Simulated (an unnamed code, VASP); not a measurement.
**TaGe3Ru in VASP and in the unnamed code**

```
Ta Ge Ru
1.0
     4.95204    0.00000    0.00000
     0.00000    4.95204    0.00000
     0.00000    0.00000    4.95204
Ta Ge Ru
1 3 1
Direct
  0.00000 0.00000 0.00000
  0.50000 0.00000 0.00000
  0.00000 0.50000 0.00000
  0.00000 0.00000 0.50000
  0.50000 0.50000 0.50000
```

Change from the starting cell: species swapped into the Sm3SnN type (Pm-3m, No. 221).

Alike in both runs: functional PBE; k mesh 8 × 8 × 8; occupations gaussian, width 0.1 eV; collinear spin.

The unnamed code relaxed the structure, and its values are those at the end. VASP's run is a single point on that final structure, the one shown.

```csv
,VASP,unnamed code
version,VASP 6.6.1,unnamed code
potentials or method,"VASP PAW PBE potentials, release 64 (Ta_pv, Ge_d, Ru_pv)","scalar-relativistic, plane waves, PAW"
plane-wave cutoff (eV),500,420
valence electrons in the cell,67,71
```

The unnamed code gave:

- gap on the k mesh at the Fermi level (eV): none
- pressure (GPa): 0.0
- net moment per atom (μB): 0.60
- size of the moment on the site where the two differ most (μB): 2.50

Question: Estimate VASP's values.

Answer: gap on the k mesh at the Fermi level (eV): none; pressure (GPa): 0.0; net moment per atom (μB): 0.60; size of the moment on the site where the two differ most (μB): 2.35.

Site moments also hang on the region over which each program counts them. A gap of «none» marks a metal or a gap that the smearing closes. The functional is the same, so the differences come from potentials, cutoffs and numerics. VASP's potentials hold 67 valence electrons a cell and the unnamed code's 71, so a difference there can come from the potentials and not from the codes.

Neither program's run includes spin-orbit coupling.

Run times:

- unnamed code: 154 s of wall time on 1 thread of an Arm Neoverse V1, started by `dft run input.yaml --threads 1 --pin off --max-ram 2560MiB --backend cpu --events-out ev --progress --plain --runs-dir out`.

Each run was timed once on a shared host, so it is rough. The unnamed code's time covers its whole relaxation, of 4 steps. The unnamed code was a development build.
